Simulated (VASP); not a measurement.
# BAs in VASP: a series of runs

Aim: see how the results for BAs move with the level of theory and the settings. Levels: PBEsol, r2SCAN, HSE06. Tasks: single point.

Program: VASP 6.6.1. These are calculated values, not measurements. Logs are shortened: lines on timing, memory, paths and dates and some standing lists are left out, and cuts for length are marked.

### Step 1. The cell of the first run

The cell holds a slab with vacuum, 2 atoms: a = 3.362 Å, b = 3.362 Å, c = 15.000 Å, α = 90.00°, β = 90.00°, γ = 120.00°.

### Step 2. Single point, PBEsol

INCAR

```
SYSTEM = BAs
  PREC = Accurate
  ENCUT = 420
  EDIFF = 1E-6
  ISMEAR = -1
  SIGMA = 0.05
  LREAL = .FALSE.
  LASPH = .TRUE.
  NELM = 120
  ALGO = Normal
  ISIF = 2
  LWAVE = .FALSE.
  LCHARG = .FALSE.
  GGA = PS
  NBANDS = 11
  GGA_COMPAT = .FALSE.
  NELMDL = -8
```

KPOINTS

```
regular mesh
0
G
  9 9 1
  0 0 0
```

POSCAR

```
BAs
1.0
    3.3620100000      0.0000000000      0.0000000000
   -1.6810050000      2.9115860000      0.0000000000
    0.0000000000      0.0000000000     15.0000000000
B As
1 1
Direct
    0.3333330000      0.6666670000      0.5000000000
    0.6666670000      0.3333330000      0.5000000000
```

Potentials or basis: VASP PAW PBE potentials, release 64 (B, As).

Run with:

```bash
$ cat potpaw_PBE.64/B/POTCAR potpaw_PBE.64/As/POTCAR > POTCAR
$ mpirun -np 1 vasp_std > vasp.out
```

OUTCAR:

```text
SYSTEM = BAs
   PREC = Accurate
   ENCUT = 420
   EDIFF = 1E-6
   ISMEAR = -1
   LREAL = .FALSE.
   LASPH = .TRUE.
   NELM = 120
   ISIF = 2
   GGA = PS
   NELMDL = -8

 ion  position               nearest neighbor table
   1  0.333  0.667  0.500-   2 1.94   2 1.94   2 1.94
   2  0.667  0.333  0.500-   1 1.94   1 1.94   1 1.94

  LATTYP: Found a hexagonal cell.
 ALAT       =     3.3620100000
 C/A-ratio  =     4.4616167114

  Lattice vectors:

 A1 = (   3.3620100000,   0.0000000000,   0.0000000000)
 A2 = (  -1.6810050000,   2.9115860000,   0.0000000000)
 A3 = (   0.0000000000,   0.0000000000,  15.0000000000)

Analysis of symmetry for initial positions (statically):
=====================================================================
 Subroutine PRICEL returns:
 Original cell was already a primitive cell.

 Routine SETGRP: Setting up the symmetry group for a
 hexagonal supercell.

 Subroutine GETGRP returns: Found 12 space group operations
 (whereof 12 operations were pure point group operations)
 out of a pool of 24 trial point group operations.

The static configuration has the point symmetry D_3h.

Analysis of symmetry for dynamics (positions and initial velocities):
=====================================================================
 Subroutine PRICEL returns:
 Original cell was already a primitive cell.

 Routine SETGRP: Setting up the symmetry group for a
 hexagonal supercell.

 Subroutine GETGRP returns: Found 12 space group operations
 (whereof 12 operations were pure point group operations)
 out of a pool of 24 trial point group operations.

The dynamic configuration has the point symmetry D_3h.

 Subroutine INISYM returns: Found 12 space group operations
 (whereof 12 operations are pure point group operations),
 and found     1 'primitive' translations

----------------------------------------------------------------------------------------

                                     Primitive cell

  volume of cell :     146.8317

  direct lattice vectors                    reciprocal lattice vectors
     3.362010000  0.000000000  0.000000000     0.297441114  0.171727711  0.000000000
    -1.681005000  2.911586000  0.000000000     0.000000000  0.343455423  0.000000000
     0.000000000  0.000000000 15.000000000     0.000000000  0.000000000  0.066666667

  length of vectors
     3.362010000  3.362009941 15.000000000     0.343455417  0.343455423  0.066666667

  position of ions in fractional coordinates (direct lattice)
     0.333333000  0.666667000  0.500000000
     0.666667000  0.333333000  0.500000000

  ion indices of the primitive-cell ions
   primitive index   ion index
                 1           1
                 2           2

----------------------------------------------------------------------------------------

 KPOINTS: regular mesh

Automatic generation of k-mesh.
 Grid dimensions read from file:
 generate k-points for:    9    9    1

 Generating k-lattice:

  Cartesian coordinates                     Fractional coordinates (reciprocal lattice)
     0.033049013  0.019080857  0.000000000     0.111111111  0.000000000  0.000000000
     0.000000000  0.038161714  0.000000000     0.000000000  0.111111111  0.000000000
     0.000000000  0.000000000  0.066666667     0.000000000  0.000000000  1.000000000

  Length of vectors
     0.038161713  0.038161714  0.066666667

  Shift w.r.t. Gamma in fractional coordinates (k-lattice)
     0.000000000  0.000000000  0.000000000

 Subroutine IBZKPT returns following result:
 ===========================================

 Found     12 irreducible k-points:

 Following reciprocal coordinates:
            Coordinates               Weight
  0.000000  0.000000  0.000000      1.000000
  0.111111  0.000000  0.000000      6.000000
  0.222222  0.000000  0.000000      6.000000
  0.333333  0.000000  0.000000      6.000000
  0.444444  0.000000  0.000000      6.000000
  0.111111  0.111111  0.000000      6.000000
  0.222222  0.111111  0.000000     12.000000
  0.333333  0.111111  0.000000     12.000000
  0.444444  0.111111  0.000000      6.000000
  0.222222  0.222222  0.000000      6.000000
  0.333333  0.222222  0.000000     12.000000
  0.333333  0.333333  0.000000      2.000000
   k-points           NKPTS =     12   k-points in BZ     NKDIM =     12   number of bands    NBANDS=     11
   number of dos      NEDOS =    301   number of ions     NIONS =      2
   total plane-waves  NPLWV =  57600
   dimension x,y,z NGX =    24 NGY =   24 NGZ =  100
   dimension x,y,z NGXF=    48 NGYF=   48 NGZF=  200
   ions per type =               1   1
   NGX,Y,Z   is equivalent  to a cutoff of  11.87, 11.87, 11.08 a.u.
   NGXF,Y,Z  is equivalent  to a cutoff of  23.74, 23.74, 22.17 a.u.
 SYSTEM =  BAs
   PREC   = accura    normal or accurate (medium, high low for compatibility)
   ISTART =      0    job   : 0-new  1-cont  2-samecut
   ICHARG =      2    charge: 1-file 2-atom 10-const
   ISPIN  =      1    spin polarized calculation?
   LNONCOLLINEAR =      F non collinear calculations
   LSORBIT =      F    spin-orbit coupling
   LASPH  =      T    aspherical Exc in radial PAW
   ENCUT  =  420.0 eV  30.87 Ry    5.56 a.u.   5.62  5.62 25.07*2*pi/ulx,y,z
   NELM   =    120;   NELMIN=  2; NELMDL= -8     # of ELM steps
   EDIFF  = 0.1E-05   stopping-criterion for ELM
   LREAL  =      F    real-space projection
   EDIFFG = 0.1E-04   stopping-criterion for IOM
   NSW    =      0    number of steps for IOM
   IBRION =     -1    ionic relax: 0-MD 1-quasi-New 2-CG
   NFREE  =      0    steps in history (QN), initial steepest desc. (CG)
   ISIF   =      2    stress and relaxation
   ISYM   =      2    0-nonsym 1-usesym 2-fastsym
   POTIM  = 0.5000    time-step for ionic-motion
   TEBEG  =    0.0;   TEEND  =   0.0 temperature during run
   PSTRESS=    0.0 pullay stress
   NELECT =       8.0000    total number of electrons
   NUPDOWN=      -1.0000    fix difference up-down
   EMIN   =  10.00;   EMAX   =-10.00  energy-range for DOS
   EFERMI =   0.00;   METHOD = LEGACY
   ISMEAR =    -1;   SIGMA  =   0.05  broadening in eV -4-tet -1-fermi 0-gaus
   EFERMI_NEDOS =   21; number of points for ismear=-14 and -15
   IALGO  =     38    algorithm
   IMIX   =      4    mixing-type and parameters
     AMIX     =   0.40;   BMIX     =  1.00
     AMIX_MAG =   1.60;   BMIX_MAG =  1.00
  volume/ion in A,a.u.               =      73.42       495.43
  Fermi-wavevector in a.u.,A,eV,Ry     =   0.620628  1.172817  5.240684  0.385179
  Thomas-Fermi vector in A             =   1.679847
   LORBIT       =      0    0 simple, 1 ext, 2 COOP (PROOUT), +10 PAW based schemes
   GGA     = PS    functional components
   LHFCALC =     F    Hartree Fock is set to
   AEXX    =    0.0000 exact exchange contribution
   IVDW    =     0    specifies the selected vdW correction
   LEPSILON=     F    determine dielectric tensor
   LRPA    =     F    only Hartree local field effects (RPA)
 non-spin polarized calculation
  energy-cutoff  :      420.00
  volume of cell :      146.83
 maximum number of plane-waves:      2907
 NGX is ok and might be reduce to    24
   NGX = 11   NGY = 11   NGZ = 51

 number of electron       7.9999999 magnetization

 Free energy of the ion-electron system (eV)
  ---------------------------------------------------
  ext. energy  EPLUGINS =         0.00000000
  ---------------------------------------------------
  free energy    TOTEN  =       -11.24762605 eV

  energy without entropy =      -11.24759880  energy(sigma->0) =      -11.24761243

 E-fermi :  -2.6099     XC(G=0):  -2.8613

 val. band max:       -2.9757471034   @ k =   0.3333   0.3333   0.0000
 cond. band min:      -2.2440227261   @ k =   0.3333   0.3333   0.0000
 fundamental gap:      0.7317243772
 Fermi energy:        -2.6098851040

 k-point     1 :       0.0000    0.0000    0.0000
  band No.  band energies     occupation
      1     -16.9000      2.00000
      2      -6.9999      2.00000
      3      -4.4722      2.00000
      4      -4.4721      2.00000
      5       0.7212      0.00000
      6       1.0745      0.00000
      7       1.8775      0.00000
      8       1.8776      0.00000
      9       1.9149      0.00000
     10       2.3721      0.00000
     11       4.2937      0.00000

 k-point     2 :       0.1111    0.0000    0.0000
  band No.  band energies     occupation
      1     -16.7265      2.00000
      2      -6.8031      2.00000
      3      -5.5243      2.00000
      4      -4.8383      2.00000
      5       0.9192      0.00000
      6       1.0725      0.00000
      7       2.1221      0.00000
      8       2.5054      0.00000
      9       2.6222      0.00000
     10       2.6517      0.00000
     11       3.9222      0.00000

 k-point     3 :       0.2222    0.0000    0.0000
  band No.  band energies     occupation
      1     -16.2176      2.00000
      2      -7.5425      2.00000
      3      -6.2230      2.00000
      4      -5.5637      2.00000
      5       0.4398      0.00000
      6       1.5800      0.00000
      7       2.2267      0.00000
      8       2.8366      0.00000
      9       3.2243      0.00000
     10       4.4631      0.00000
     11       4.4634      0.00000

 k-point     4 :       0.3333    0.0000    0.0000
  band No.  band energies     occupation
      1     -15.4293      2.00000
      2      -9.5433      2.00000
      3      -6.1963      2.00000
      4      -5.3069      2.00000
      5      -0.1112      0.00000
      6       0.3483      0.00000
      7       2.6204      0.00000
      8       3.8286      0.00000
      9       4.3018      0.00000
     10       6.1170      0.00000
     11       6.2094      0.00000

 k-point     5 :       0.4444    0.0000    0.0000
  band No.  band energies     occupation
      1     -14.6092      2.00000
      2     -11.0094      2.00000
      3      -6.5441      2.00000
      4      -4.2789      2.00000
      5      -1.2502      0.00000
      6      -0.4103      0.00000
      7       4.0225      0.00000
      8       5.1872      0.00000
      9       5.6580      0.00000
     10       5.9744      0.00000
     11       6.5538      0.00000

 k-point     6 :       0.1111    0.1111    0.0000
  band No.  band energies     occupation
      1     -16.3848      2.00000
      2      -6.8513      2.00000
      3      -6.4142      2.00000
      4      -5.5916      2.00000
      5       1.2730      0.00000
      6       1.4062      0.00000
      7       2.4719      0.00000
      8       2.4772      0.00000
      9       2.9023      0.00000
     10       3.0232      0.00000
     11       4.7422      0.00000

 k-point     7 :       0.2222    0.1111    0.0000
  band No.  band energies     occupation
      1     -15.7304      2.00000
      2      -8.6450      2.00000
      3      -6.5054      2.00000
      4      -5.6600      2.00000
      5       1.0639      0.00000
      6       1.1253      0.00000
      7       2.2067      0.00000
      8       3.3955      0.00000
      9       3.8089      0.00000
     10       4.0097      0.00000
     11       5.7551      0.00000

 k-point     8 :       0.3333    0.1111    0.0000
  band No.  band energies     occupation
      1     -14.8801      2.00000
      2     -10.3369      2.00000
      3      -7.0930      2.00000
      4      -4.6325      2.00000
      5      -0.6044      0.00000
      6       0.6854      0.00000
      7       3.4346      0.00000
      8       4.4916      0.00000
      9       5.1347      0.00000
     10       5.8191      0.00000
     11       5.8533      0.00000

 k-point     9 :       0.4444    0.1111    0.0000
  band No.  band energies     occupation
      1     -14.3519      2.00000
      2     -11.1661      2.00000
      3      -7.2918      2.00000
      4      -3.8972      2.00000
      5      -1.5989      0.00000
      6       0.5445      0.00000
      7       4.7061      0.00000
      8       4.9844      0.00000
      9       5.3584      0.00000
     10       6.4143      0.00000
     11       6.7594      0.00000

 k-point    10 :       0.2222    0.2222    0.0000
  band No.  band energies     occupation
      1     -14.9895      2.00000
      2      -9.7841      2.00000
      3      -7.7526      2.00000
      4      -4.7678      2.00000
      5      -0.2268      0.00000
      6       2.4010      0.00000
      7       3.2338      0.00000
      8       4.0097      0.00000
      9       4.1207      0.00000
     10       4.9760      0.00000
     11       5.3058      0.00000

 k-point    11 :       0.3333    0.2222    0.0000
  band No.  band energies     occupation
      1     -14.2510      2.00000
      2     -10.7853      2.00000
      3      -8.4289      2.00000
      4      -3.7247      2.00000
      5      -1.5341      0.00000
      6       2.5983      0.00000
      7       3.8835      0.00000
      8       4.5583      0.00000
      9       5.5644      0.00000
     10       6.2292      0.00000
     11       6.4900      0.00000

 k-point    12 :       0.3333    0.3333    0.0000
  band No.  band energies     occupation
      1     -13.9364      2.00000
      2     -10.8831      2.00000
      3      -9.0852      2.00000
      4      -2.9757      1.99867
      5      -2.2440      0.00133
      6       3.3548      0.00000
      7       3.7538      0.00000
      8       5.4956      0.00000
      9       6.2825      0.00000
     10       6.6893      0.00000
     11       7.1214      0.00000

------------------------ aborting loop because EDIFF is reached ----------------------------------------

  FORCE on cell =-STRESS in cart. coord.  units (eV):
  Direction    XX          YY          ZZ          XY          YZ          ZX
  --------------------------------------------------------------------------------------
  -------------------------------------------------------------------------------------
  Total        0.2667993      0.2667993     -0.0059877      0.0000000      0.0000000      0.0000000
  in kB        2.9112223      2.9112221     -0.0653353      0.0000000      0.0000000      0.0000000
  external PRESSURE =       1.9190364 kB  Pullay stress =       0.0000000 kB

 VOLUME and BASIS-vectors are now :
 -----------------------------------------------------------------------------
  energy-cutoff  :      420.00
  volume of cell :      146.83
      direct lattice vectors                 reciprocal lattice vectors
     3.362010000  0.000000000  0.000000000     0.297441114  0.171727711  0.000000000
    -1.681005000  2.911586000  0.000000000     0.000000000  0.343455423  0.000000000
     0.000000000  0.000000000 15.000000000     0.000000000  0.000000000  0.066666667

 POSITION                                       TOTAL-FORCE (eV/Angst)
 -----------------------------------------------------------------------------------
     -0.00000      1.94106      7.50000        -0.000000      0.000000      0.000000
      1.68101      0.97053      7.50000         0.000000      0.000000      0.000000
 -----------------------------------------------------------------------------------
    total drift:                               -0.000129      0.000074      0.000000

  FREE ENERGIE OF THE ION-ELECTRON SYSTEM (eV)
  ---------------------------------------------------
  free  energy   TOTEN  =       -11.2476260545 eV

  energy  without entropy=      -11.2475987991  energy(sigma->0) =      -11.24761243
```

Wall time 25 s (1 thread of Intel Xeon (Emerald Rapids), shared host); peak memory 0.22 GiB.

What came out:

```
Free energy            : -11.2476 eV
Band gap on the k mesh : 0.73 eV
```

Levels at points of the mesh, in eV from the valence-band top:
| k point | band 1 | band 2 | band 3 | band 4 | band 5 | band 6 | band 7 | band 8 |
| --- | --- | --- | --- | --- | --- | --- | --- | --- |
| (0.00, 0.00, 0.00) | -13.92 | -4.02 | -1.50 | -1.50 | 3.70 | 4.05 | 4.85 | 4.85 |

Caveat: there is no dipole correction, which matters where the two faces differ; semilocal functionals underestimate gaps, and a narrow one can read as zero; the PAW data sets were made with another functional, which shifts forces and pressure a little.

### Step 3. Single point, r2SCAN

POSCAR is that of step 2.

INCAR.step1

```
SYSTEM = BAs
PREC     = Accurate       ! precision mode
ENCUT    = 460            ! plane-wave cutoff, eV
ISMEAR   = -1             ! smearing method
SIGMA    = 0.05           ! smearing width, eV
LREAL    = .FALSE.        ! projectors in reciprocal space
LASPH    = .TRUE.         ! aspherical terms in the spheres
NELM     = 120            ! most SCF steps
NBANDS   = 11             ! bands
GGA      = PE             ! functional
ALGO     = Normal         ! electronic algorithm
EDIFF    = 1E-5           ! SCF threshold, eV
LWAVE    = .TRUE.         ! write WAVECAR
LCHARG   = .FALSE.        ! write CHGCAR
GGA_COMPAT= .FALSE.      
NELMDL   = -8
```

INCAR.step2

```
SYSTEM = BAs
PREC     = Accurate       ! precision mode
ENCUT    = 460            ! plane-wave cutoff, eV
EDIFF    = 1E-6           ! SCF threshold, eV
ISMEAR   = -1             ! smearing method
SIGMA    = 0.05           ! smearing width, eV
LREAL    = .FALSE.        ! projectors in reciprocal space
LASPH    = .TRUE.         ! aspherical terms in the spheres
NELM     = 120            ! most SCF steps
ALGO     = Normal         ! electronic algorithm
ISIF     = 2              ! what is computed and relaxed
LWAVE    = .FALSE.        ! write WAVECAR
LCHARG   = .FALSE.        ! write CHGCAR
METAGGA  = R2SCAN         ! meta-GGA
LMIXTAU  = .TRUE.       
NBANDS   = 11             ! bands
ISTART   = 1            
GGA_COMPAT= .FALSE.
```

KPOINTS

```
Automatic mesh
0
G
  9 9 1
  0 0 0
```

Potentials or basis: VASP PAW PBE potentials, release 64 (B, As).

Run with:

```bash
$ cat potpaw_PBE.64/B/POTCAR potpaw_PBE.64/As/POTCAR > POTCAR
$ cp INCAR.step1 INCAR
$ mpirun -np 1 vasp_std > vasp.out
$ cp INCAR.step2 INCAR
$ mpirun -np 1 vasp_std > vasp.out
```

It took 90 s on 1 thread of Intel Xeon (Emerald Rapids), shared host; peak memory 0.26 GiB.

The run converged. Its results:

```
Free energy            : -21.4130 eV
Band gap on the k mesh : 0.98 eV
```

Levels at points of the mesh, in eV from the valence-band top:
```csv
k point,band 1,band 2,band 3,band 4,band 5,band 6,band 7,band 8
"(0.00, 0.00, 0.00)",-14.57,-4.18,-1.56,-1.56,4.06,4.53,5.19,5.19
```

Caveat: there is no dipole correction, which matters where the two faces differ; the PAW data sets were made with another functional, which shifts forces and pressure a little.

### Step 4. Single point, HSE06

POSCAR is that of step 3.

INCAR.step1

```
SYSTEM = BAs
ALGO = Normal ; EDIFF = 1E-5
ENCUT = 420 ; GGA = PE
GGA_COMPAT = .FALSE. ; ISIF = 2
ISMEAR = -1 ; LASPH = .TRUE.
LCHARG = .FALSE. ; LREAL = .FALSE.
LWAVE = .TRUE. ; NBANDS = 11
NELM = 120 ; NELMDL = -8
PREC = Accurate ; SIGMA = 0.05
```

INCAR.step2

```
SYSTEM = BAs
ALGO = Normal ; EDIFF = 1E-6
ENCUT = 420 ; GGA = PE
GGA_COMPAT = .FALSE. ; HFSCREEN = 0.2079
ISIF = 2 ; ISMEAR = -1
ISTART = 1 ; LASPH = .TRUE.
LCHARG = .FALSE. ; LHFCALC = .TRUE.
LREAL = .FALSE. ; LWAVE = .FALSE.
NBANDS = 11 ; NELM = 120
PREC = Accurate ; PRECFOCK = Normal
SIGMA = 0.05
```

KPOINTS

```
k-points
0
G
  9 9 1
  0 0 0
```

Run with:

```bash
$ cat potpaw_PBE.64/B/POTCAR potpaw_PBE.64/As/POTCAR > POTCAR
$ cp INCAR.step1 INCAR
$ mpirun -np 1 vasp_std > vasp.out
$ cp INCAR.step2 INCAR
$ mpirun -np 1 vasp_std > vasp.out
```

Wall time 6.9 min (1 thread of Intel Xeon (Emerald Rapids), shared host); peak memory 0.34 GiB.

Results (log left out):

```yaml
Free_energy: -12.3717 eV
Band_gap_on_the_k_mesh: 1.15 eV
```

Levels at points of the mesh, in eV from the valence-band top:
| k point | band 2 | band 3 | band 4 | band 5 | band 6 | band 7 |
| --- | --- | --- | --- | --- | --- | --- |
| (0.00, 0.00, 0.00) | -4.58 | -1.89 | -1.89 | 4.08 | 4.94 | 5.25 |

Caveat: there is no dipole correction, which matters where the two faces differ; the PAW data sets were made with another functional, which shifts forces and pressure a little.

### Step 5. Summary

```csv
level,cutoff (eV),grid for exact exchange (PRECFOCK),share of exact exchange,screening parameter,gap on the mesh (eV)
PBEsol,420,-,-,-,0.73
r2SCAN,460,-,-,-,0.98
HSE06,420,Normal,0.25,0.2079 1/Å,1.15
```

Alike in all rows: task single point; potentials or basis VASP PAW PBE potentials, release 64 (B, As); no spin polarisation; cell as given; k mesh 9 × 9 × 1; smearing fermi-dirac 0.05 eV.

On the cell as given the gap runs from 0.73 eV (PBEsol) to 1.15 eV (HSE06).

Caveats: there is no dipole correction, which matters where the two faces differ; the PAW data sets were made with another functional, which shifts forces and pressure a little; semilocal functionals underestimate gaps, and a narrow one can read as zero (at least some runs).

Total energies depend on the potentials used, so only differences within one code and one set of settings carry meaning.
